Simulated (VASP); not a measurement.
Runs of VASP 6.6.1 on ZnO. The typed cell holds 8 atoms: a = 5.554 Å, b = 5.547 Å, c = 3.223 Å, α = 89.45°, β = 89.51°, γ = 91.04°. 

| k mesh | gap on the mesh (eV) | pressure (GPa) | largest force (eV/Å) |
| --- | --- | --- | --- |
| 4 × 4 × 6 | 0.70 | 8.1 | 2.75 |
| 1 × 1 × 2 | 0.66 | (a) | (b) |
| 1 × 1 × 1 | 0.33 | 16.7 | 3.58 |
| 4 × 4 × 8 | 0.70 | 8.1 | 2.75 |
| 2 × 2 × 4 | 0.69 | 8.1 | 2.75 |

Alike in all rows: task single point; level PBE; potentials or basis VASP PAW PBE potentials, release 64 (Zn, O); no spin polarisation; cell as given; cutoff (eV) 520; smearing gaussian 0.02 eV.

Q: Fill in the values left out.

A: (a) 5.8; (b) 2.84.

Caveats: some runs use coarse meshes; forces of over 1 eV/Å act on the atoms, so gaps and moduli don't describe the material at rest.

A k mesh can miss the band edges.

Cost: 5 timed runs behind this (PBE single point; inputs of 8 atoms) took 19 s to 7.8 min of wall time each (median 94 s), on one MPI rank of AMD EPYC 7R43 (Zen 3). Launch command of the longest: `mpirun -np 1 vasp_std > vasp.out`. The hosts were shared with other jobs.
